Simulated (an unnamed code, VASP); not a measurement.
**Ga: VASP beside the unnamed code**

```xyz
2
Lattice="1.3553 -3.9460 0.0000 1.3553 3.9460 0.0000 -0.1151 0.0000 3.3299" Properties=species:S:1:pos:R:3 pbc="T T T"
Ga    1.3266   -2.9121    0.8325
Ga    1.2690    2.9121    2.4974
```

Change from the starting cell: equal xx and yy strain of -2 %.

Alike in both runs: task single point; functional PBEsol; k mesh 14 × 14 × 11; occupations fermi-dirac, width 0.03 eV; no spin polarisation.

```csv
,VASP,unnamed code
version,VASP 6.6.1,unnamed code
potentials or method,"VASP PAW PBE potentials, release 64 (Ga_d), cutoff 520 eV","all-electron LAPW, scalar-relativistic"
```

|  | VASP | unnamed code | unnamed code less VASP |
| --- | --- | --- | --- |
| pressure (GPa) | 0.5 | 0.5 | +0.04 |
| traceless stress, the component that is largest in VASP (GPa) | -0.92 | -0.90 | +0.022 |
| rms of the force components (eV/Å) | 0.098 | 0.098 | +0.0004 |

VASP's potentials were made for PBE, not for PBEsol. Atom by atom the forces differ by 0.000 eV/Å (rms over components). The unnamed code ran all-electron here, and VASP with PAW potentials.

Time and hardware:

|  | VASP | unnamed code |
| --- | --- | --- |
| wall time | not given | 123 s |
| run on | 1 core | 1 thread |
| processor | Intel Xeon Platinum 8488C (Sapphire Rapids) | Arm Neoverse V1 |
| launch command | `mpirun -np 1 vasp_std > vasp.out` | `dft run input.yaml --threads 1 --pin off --max-ram 3072MiB --backend cpu --events-out ev --progress --plain --runs-dir out` |

Each run was timed once on a shared host, so it is rough. A time includes anything else that the run computed. The unnamed code was a development build.
